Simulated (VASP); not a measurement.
# Sn2Te (P-6m2) in VASP: single point with PBE

Aim: the single point of Sn2Te with PBE.

All numbers are computed with VASP 6.6.1; they aren't measurements. Logs are shortened: lines on timing, memory, paths and dates and some standing lists are left out, and cuts for length are marked.

## Step 1: The cell of the first run

It takes space group P-6m2 (No. 187, hexagonal). Conventional cell: a = 5.499 Å, b = 5.499 Å, c = 3.353 Å, α = 90.00°, β = 90.00°, γ = 120.00°. Within 4.2 Å of Sn (site symmetry -6m2) lie 3 Te at 3.17 Å and 8 Sn at 3.35 to 3.59 Å. Sn (site symmetry -6m2) has 8 Sn at 3.35 to 3.59 Å and 6 Te at 3.59 Å within 4.4 Å. Within 4.2 Å of Te (site symmetry -6m2) lie 9 Sn at 3.17 to 3.59 Å and 2 Te at 3.35 Å.

The cell was generated, and may not be a known phase.

## Step 2: Single point, PBE

Input file INCAR:

```
SYSTEM = Sn2Te
PREC = Accurate
ENCUT = 500
EDIFF = 1E-6
ISMEAR = 0
SIGMA = 0.2
LREAL = .False.
LASPH = .True.
NELM = 120
ALGO = Normal
ISIF = 2
LWAVE = .False.
LCHARG = .False.
GGA = PE
NBANDS = 24
GGA_COMPAT = .False.
```

Input file KPOINTS:

```
Automatic mesh
0
Gamma
  4 4 6
  0 0 0
```

Input file POSCAR:

```
Sn2Te
1.0
    5.4987131772      0.0000000028      0.0000000000
   -2.7493565910      4.7620252982      0.0000000000
    0.0000000000      0.0000000000      3.3527719183
Sn Te
2 1
Direct
    0.0000000000      0.0000000000      0.5000000000
    0.3333333333      0.6666666667      0.0000000000
    0.6666666667      0.3333333333      0.5000000000
```

Potentials or basis: VASP PAW PBE potentials, release 64 (Sn_d, Te).

The run is started by

```bash
> cat potpaw_PBE.64/Sn_d/POTCAR potpaw_PBE.64/Te/POTCAR > POTCAR
> mpirun -np 1 vasp_std > vasp.out
```

OUTCAR:

```text
SYSTEM = Sn2Te
   PREC = Accurate
   ENCUT = 500
   EDIFF = 1E-6
   ISMEAR = 0
   LREAL = .False.
   LASPH = .True.
   NELM = 120
   ISIF = 2
   GGA = PE

 ion  position               nearest neighbor table
   1  0.000  0.000  0.500-   3 3.17   3 3.17   3 3.17   2 3.59   2 3.59   2 3.59   2 3.59   2 3.59
                             2 3.59
   2  0.333  0.667  0.000-   1 3.59   1 3.59   3 3.59   3 3.59   3 3.59   3 3.59   1 3.59   1 3.59
                             1 3.59   1 3.59   3 3.59   3 3.59
   3  0.667  0.333  0.500-   1 3.17   1 3.17   1 3.17   2 3.59   2 3.59   2 3.59   2 3.59   2 3.59
                             2 3.59

  LATTYP: Found a hexagonal cell.
 ALAT       =     5.4987131772
 C/A-ratio  =     0.6097375532

  Lattice vectors:

 A1 = (   5.4987131772,   0.0000000028,   0.0000000000)
 A2 = (  -2.7493565910,   4.7620252982,   0.0000000000)
 A3 = (   0.0000000000,   0.0000000000,   3.3527719183)

Analysis of symmetry for initial positions (statically):
=====================================================================
 Subroutine PRICEL returns:
 Original cell was already a primitive cell.

 Routine SETGRP: Setting up the symmetry group for a
 hexagonal supercell.

 Subroutine GETGRP returns: Found 12 space group operations
 (whereof 12 operations were pure point group operations)
 out of a pool of 24 trial point group operations.

The static configuration has the point symmetry D_3h.

Analysis of symmetry for dynamics (positions and initial velocities):
=====================================================================
 Subroutine PRICEL returns:
 Original cell was already a primitive cell.

 Routine SETGRP: Setting up the symmetry group for a
 hexagonal supercell.

 Subroutine GETGRP returns: Found 12 space group operations
 (whereof 12 operations were pure point group operations)
 out of a pool of 24 trial point group operations.

The dynamic configuration has the point symmetry D_3h.

 Subroutine INISYM returns: Found 12 space group operations
 (whereof 12 operations are pure point group operations),
 and found     1 'primitive' translations

----------------------------------------------------------------------------------------

                                     Primitive cell

  volume of cell :      87.7924

  direct lattice vectors                    reciprocal lattice vectors
     5.498713177  0.000000003  0.000000000     0.181860731  0.104997342  0.000000000
    -2.749356591  4.762025298  0.000000000    -0.000000000  0.209994684  0.000000000
     0.000000000  0.000000000  3.352771918     0.000000000  0.000000000  0.298260670

  length of vectors
     5.498713177  5.498713177  3.352771918     0.209994684  0.209994684  0.298260670

  position of ions in fractional coordinates (direct lattice)
     0.000000000  0.000000000  0.500000000
     0.333333333  0.666666667  0.000000000
     0.666666667  0.333333333  0.500000000

  ion indices of the primitive-cell ions
   primitive index   ion index
                 1           1
                 2           2
                 3           3

----------------------------------------------------------------------------------------

 KPOINTS: Automatic mesh

Automatic generation of k-mesh.
 Grid dimensions read from file:
 generate k-points for:    4    4    6

 Generating k-lattice:

  Cartesian coordinates                     Fractional coordinates (reciprocal lattice)
     0.045465183  0.026249336  0.000000000     0.250000000  0.000000000  0.000000000
    -0.000000000  0.052498671  0.000000000    -0.000000000  0.250000000  0.000000000
     0.000000000  0.000000000  0.049710112     0.000000000  0.000000000  0.166666667

  Length of vectors
     0.052498671  0.052498671  0.049710112

  Shift w.r.t. Gamma in fractional coordinates (k-lattice)
     0.000000000  0.000000000  0.000000000

 Subroutine IBZKPT returns following result:
 ===========================================

 Found     16 irreducible k-points:

 Following reciprocal coordinates:
            Coordinates               Weight
  0.000000  0.000000  0.000000      1.000000
  0.250000  0.000000  0.000000      6.000000
  0.500000  0.000000  0.000000      3.000000
  0.250000  0.250000  0.000000      6.000000
  0.000000  0.000000  0.166667      2.000000
  0.250000  0.000000  0.166667     12.000000
[... 8 lines left out ...]
  0.500000  0.000000  0.500000      3.000000
  0.250000  0.250000  0.500000      6.000000
   k-points           NKPTS =     16   k-points in BZ     NKDIM =     16   number of bands    NBANDS=     24
   number of dos      NEDOS =    301   number of ions     NIONS =      3
   total plane-waves  NPLWV =  38400
   dimension x,y,z NGX =    40 NGY =   40 NGZ =   24
   dimension x,y,z NGXF=    80 NGYF=   80 NGZF=   48
   ions per type =               2   1
   NGX,Y,Z   is equivalent  to a cutoff of  12.09, 12.09, 11.90 a.u.
   NGXF,Y,Z  is equivalent  to a cutoff of  24.19, 24.19, 23.80 a.u.
 SYSTEM =  Sn2Te
   PREC   = accura    normal or accurate (medium, high low for compatibility)
   ISTART =      0    job   : 0-new  1-cont  2-samecut
   ICHARG =      2    charge: 1-file 2-atom 10-const
   ISPIN  =      1    spin polarized calculation?
   LNONCOLLINEAR =      F non collinear calculations
   LSORBIT =      F    spin-orbit coupling
   LASPH  =      T    aspherical Exc in radial PAW
   ENCUT  =  500.0 eV  36.75 Ry    6.06 a.u.  10.03 10.03  6.11*2*pi/ulx,y,z
   NELM   =    120;   NELMIN=  2; NELMDL= -5     # of ELM steps
   EDIFF  = 0.1E-05   stopping-criterion for ELM
   LREAL  =      F    real-space projection
[... 7 lines left out ...]
   TEBEG  =    0.0;   TEEND  =   0.0 temperature during run
   PSTRESS=    0.0 pullay stress
   NELECT =      34.0000    total number of electrons
   NUPDOWN=      -1.0000    fix difference up-down
   EMIN   =  10.00;   EMAX   =-10.00  energy-range for DOS
   EFERMI =   0.00;   METHOD = LEGACY
   ISMEAR =     0;   SIGMA  =   0.20  broadening in eV -4-tet -1-fermi 0-gaus
   EFERMI_NEDOS =   21; number of points for ismear=-14 and -15
   IALGO  =     38    algorithm
   IMIX   =      4    mixing-type and parameters
     AMIX     =   0.40;   BMIX     =  1.00
     AMIX_MAG =   1.60;   BMIX_MAG =  1.00
  volume/ion in A,a.u.               =      29.26       197.48
  Fermi-wavevector in a.u.,A,eV,Ry     =   1.193298  2.255006 19.374150  1.423960
  Thomas-Fermi vector in A             =   2.329316
   LORBIT       =      0    0 simple, 1 ext, 2 COOP (PROOUT), +10 PAW based schemes
   GGA     = PE    functional components
   LHFCALC =     F    Hartree Fock is set to
   AEXX    =    0.0000 exact exchange contribution
   IVDW    =     0    specifies the selected vdW correction
   LEPSILON=     F    determine dielectric tensor
   LRPA    =     F    only Hartree local field effects (RPA)
 non-spin polarized calculation
 Gauss-broadening in eV      SIGMA  =   0.20
  energy-cutoff  :      500.00
  volume of cell :       87.79
 maximum number of plane-waves:      2248
   NGX = 21   NGY = 21   NGZ = 13

 number of electron      33.9999999 magnetization

 Free energy of the ion-electron system (eV)
  ---------------------------------------------------
  ext. energy  EPLUGINS =         0.00000000
  ---------------------------------------------------
  free energy    TOTEN  =       -10.59374030 eV

  energy without entropy =      -10.55671556  energy(sigma->0) =      -10.57522793

 E-fermi :   7.3997     XC(G=0):  -9.9771

 val. band max:        7.3484656528   @ k =   0.2500   0.2500   0.0000
 cond. band min:       7.4555459684   @ k =   0.2500   0.0000   0.0000
 fundamental gap:      0.1070803156
 Fermi energy:         7.3996516432

 k-point     1 :       0.0000    0.0000    0.0000
  band No.  band energies     occupation
      1     -14.3528      2.00000
      2     -14.3528      2.00000
      3     -14.3480      2.00000
      4     -14.2670      2.00000
      5     -14.2670      2.00000
      6     -14.1148      2.00000
[... 16 lines left out ...]
     23      14.7198      0.00000
     24      18.0966      0.00000

 k-point     2 :       0.2500    0.0000    0.0000
  band No.  band energies     occupation
      1     -14.3538      2.00000
      2     -14.3537      2.00000
      3     -14.3474      2.00000
      4     -14.2674      2.00000
      5     -14.2664      2.00000
      6     -14.1146      2.00000
[... 16 lines left out ...]
     23      13.9575      0.00000
     24      16.1475      0.00000

 k-point     3 :       0.5000    0.0000    0.0000
  band No.  band energies     occupation
      1     -14.3550      2.00000
      2     -14.3545      2.00000
      3     -14.3468      2.00000
      4     -14.2677      2.00000
      5     -14.2658      2.00000
      6     -14.1143      2.00000
[... 16 lines left out ...]
     23      13.9540      0.00000
     24      14.3953      0.00000

 k-point     4 :       0.2500    0.2500    0.0000
  band No.  band energies     occupation
      1     -14.3571      2.00000
      2     -14.3524      2.00000
      3     -14.3468      2.00000
      4     -14.2680      2.00000
      5     -14.2655      2.00000
      6     -14.1143      2.00000
[... 16 lines left out ...]
     23      13.9541      0.00000
     24      15.0462      0.00000

 k-point     5 :       0.0000    0.0000    0.1667
  band No.  band energies     occupation
      1     -14.3525      2.00000
      2     -14.3525      2.00000
      3     -14.3111      2.00000
      4     -14.2813      2.00000
      5     -14.2813      2.00000
      6     -14.0783      2.00000
[... 16 lines left out ...]
     23      15.1004      0.00000
     24      15.1004      0.00000

 k-point     6 :       0.2500    0.0000    0.1667
  band No.  band energies     occupation
      1     -14.3528      2.00000
      2     -14.3527      2.00000
      3     -14.3108      2.00000
      4     -14.2810      2.00000
      5     -14.2802      2.00000
      6     -14.0794      2.00000
[... 16 lines left out ...]
     23      14.7853      0.00000
     24      15.4640      0.00000

 k-point     7 :       0.5000    0.0000    0.1667
  band No.  band energies     occupation
      1     -14.3531      2.00000
      2     -14.3529      2.00000
      3     -14.3105      2.00000
      4     -14.2807      2.00000
      5     -14.2791      2.00000
      6     -14.0804      2.00000
[... 16 lines left out ...]
     23      13.8673      0.00000
     24      14.6744      0.00000

 k-point     8 :       0.2500    0.2500    0.1667
  band No.  band energies     occupation
      1     -14.3549      2.00000
      2     -14.3511      2.00000
      3     -14.3105      2.00000
      4     -14.2808      2.00000
      5     -14.2790      2.00000
      6     -14.0797      2.00000
[... 16 lines left out ...]
     23      15.0623      0.00000
     24      15.4643      0.00000

 k-point     9 :       0.0000    0.0000    0.3333
  band No.  band energies     occupation
      1     -14.3522      2.00000
      2     -14.3522      2.00000
      3     -14.3088      2.00000
      4     -14.3088      2.00000
      5     -14.2371      2.00000
      6     -14.0721      2.00000
[... 16 lines left out ...]
     23      12.3112      0.00000
     24      12.3112      0.00000

 k-point    10 :       0.2500    0.0000    0.3333
  band No.  band energies     occupation
      1     -14.3513      2.00000
      2     -14.3506      2.00000
      3     -14.3075      2.00000
      4     -14.3069      2.00000
      5     -14.2376      2.00000
      6     -14.0752      2.00000
[... 16 lines left out ...]
     23      13.3591      0.00000
     24      13.7438      0.00000

 k-point    11 :       0.5000    0.0000    0.3333
  band No.  band energies     occupation
      1     -14.3503      2.00000
      2     -14.3488      2.00000
      3     -14.3062      2.00000
      4     -14.3050      2.00000
      5     -14.2381      2.00000
      6     -14.0782      2.00000
[... 16 lines left out ...]
     23      12.7972      0.00000
     24      15.3302      0.00000

 k-point    12 :       0.2500    0.2500    0.3333
  band No.  band energies     occupation
      1     -14.3508      2.00000
      2     -14.3484      2.00000
      3     -14.3061      2.00000
      4     -14.3051      2.00000
      5     -14.2381      2.00000
      6     -14.0770      2.00000
[... 16 lines left out ...]
     23      13.2997      0.00000
     24      14.8090      0.00000

 k-point    13 :       0.0000    0.0000    0.5000
  band No.  band energies     occupation
      1     -14.3522      2.00000
      2     -14.3522      2.00000
      3     -14.3221      2.00000
      4     -14.3221      2.00000
      5     -14.1998      2.00000
      6     -14.0692      2.00000
[... 16 lines left out ...]
     23      11.0767      0.00000
     24      11.0767      0.00000

 k-point    14 :       0.2500    0.0000    0.5000
  band No.  band energies     occupation
      1     -14.3506      2.00000
      2     -14.3496      2.00000
      3     -14.3205      2.00000
      4     -14.3200      2.00000
      5     -14.2012      2.00000
      6     -14.0732      2.00000
[... 16 lines left out ...]
     23      12.1858      0.00000
     24      13.0362      0.00000

 k-point    15 :       0.5000    0.0000    0.5000
  band No.  band energies     occupation
      1     -14.3490      2.00000
      2     -14.3468      2.00000
      3     -14.3188      2.00000
      4     -14.3178      2.00000
      5     -14.2027      2.00000
      6     -14.0773      2.00000
[... 16 lines left out ...]
     23      13.9728      0.00000
     24      14.1702      0.00000

 k-point    16 :       0.2500    0.2500    0.5000
  band No.  band energies     occupation
      1     -14.3488      2.00000
      2     -14.3470      2.00000
      3     -14.3186      2.00000
      4     -14.3179      2.00000
      5     -14.2026      2.00000
      6     -14.0758      2.00000
[... 16 lines left out ...]
     23      13.0045      0.00000
     24      14.7950      0.00000

------------------------ aborting loop because EDIFF is reached ----------------------------------------

  FORCE on cell =-STRESS in cart. coord.  units (eV):
  Direction    XX          YY          ZZ          XY          YZ          ZX
  --------------------------------------------------------------------------------------
  -------------------------------------------------------------------------------------
  Total       -0.2568539     -0.2568539      0.1775204     -0.0000000      0.0000000     -0.0000000
  in kB       -4.6874854     -4.6874854      3.2396800     -0.0000000      0.0000000     -0.0000000
  external PRESSURE =      -2.0450970 kB  Pullay stress =       0.0000000 kB

 VOLUME and BASIS-vectors are now :
 -----------------------------------------------------------------------------
  energy-cutoff  :      500.00
  volume of cell :       87.79
      direct lattice vectors                 reciprocal lattice vectors
     5.498713177  0.000000003  0.000000000     0.181860731  0.104997342  0.000000000
    -2.749356591  4.762025298  0.000000000    -0.000000000  0.209994684  0.000000000
     0.000000000  0.000000000  3.352771918     0.000000000  0.000000000  0.298260670

 POSITION                                       TOTAL-FORCE (eV/Angst)
 -----------------------------------------------------------------------------------
      0.00000      0.00000      1.67639        -0.000000      0.000000      0.000000
     -0.00000      3.17468      0.00000         0.000000     -0.000000      0.000000
      2.74936      1.58734      1.67639        -0.000000     -0.000000      0.000000
 -----------------------------------------------------------------------------------
    total drift:                               -0.000000      0.000000     -0.000000

  FREE ENERGIE OF THE ION-ELECTRON SYSTEM (eV)
  ---------------------------------------------------
  free  energy   TOTEN  =       -10.5937402960 eV

  energy  without entropy=      -10.5567155577  energy(sigma->0) =      -10.57522793
```

It took 21 s on 1 thread of Intel Xeon 8481C, shared host; peak memory 0.2 GiB.

What came out:

| Property | Result |
| --- | --- |
| Free energy | -10.5937 eV |
| Pressure | -0.2 GPa |
| Band gap on the k mesh | zero (bands 17 and 18 overlap by 2.68 eV) |

Caveat: spin-orbit coupling is left out, which moves the levels of the heavy elements.

The gap in the log of VASP goes by the Fermi energy; the results here count the filled bands.